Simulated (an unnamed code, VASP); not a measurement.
# Ti16BN14 in VASP and in the unnamed code

```
CELL_PARAMETERS angstrom
-4.24659 4.24659 4.24659
4.24659 -4.24659 4.24659
4.24659 4.24659 -4.24659
ATOMIC_POSITIONS crystal
Ti 0.02081 0.04576 0.04614
Ti 0.98915 0.24521 0.74732
Ti 0.01956 0.47685 0.47723
Ti 0.98911 0.74688 0.24557
Ti 0.25091 0.98643 0.76322
Ti 0.25096 0.21586 0.54109
Ti 0.25096 0.54081 0.21621
Ti 0.25103 0.76298 0.98682
Ti 0.51280 0.00885 0.50735
Ti 0.48109 0.27599 0.27625
Ti 0.51279 0.50711 0.00901
Ti 0.48234 0.70826 0.70853
Ti 0.73779 0.99397 0.24611
Ti 0.73774 0.24576 0.99426
Ti 0.76419 0.50716 0.75929
Ti 0.76416 0.75899 0.50746
N 0.99244 0.99261 0.50140
N 0.99249 0.50115 0.99290
N 0.99788 0.74976 0.75009
N 0.25096 0.99377 0.25383
N 0.25096 0.25351 0.99406
N 0.25095 0.49762 0.75960
N 0.25097 0.75932 0.49794
N 0.50407 0.00286 0.00317
N 0.50944 0.25109 0.75993
N 0.50948 0.75964 0.25141
N 0.75068 0.99651 0.75637
N 0.75123 0.25633 0.49710
N 0.75120 0.49676 0.25663
N 0.75073 0.75609 0.99684
B 0.25088 0.37665 0.37691
```

Alike in both runs: task single point; functional PBE; k mesh 2 × 2 × 2; occupations methfessel-paxton of order 1, width 0.1 eV; no spin polarisation.

```csv
,VASP,unnamed code
version,VASP 6.6.1,unnamed code
potentials or method,"VASP PAW PBE potentials, release 64 (Ti_sv, N, B), cutoff 520 eV",plane-wave PAW DFT
valence electrons in the cell,265,265
```

|  | VASP | unnamed code | unnamed code less VASP |
| --- | --- | --- | --- |
| rms of the force components (eV/Å) | 0.352 | 0.350 | -0.0016 |

The k mesh is coarse, so the values compare programs but aren't converged.

Run times:

- unnamed code: 2.2 s of wall time on 8 threads of an Intel Xeon 6975P-C (Granite Rapids), started by `dft run input.yaml --threads 8 --pin off --max-ram 18841MiB --backend cpu --events-out ev --progress --plain --runs-dir out`.

Each time is that of a single run on a shared host, so it is rough. A run may also have computed things that aren't shown. The unnamed code was a development build. These times show the scale of the cost.
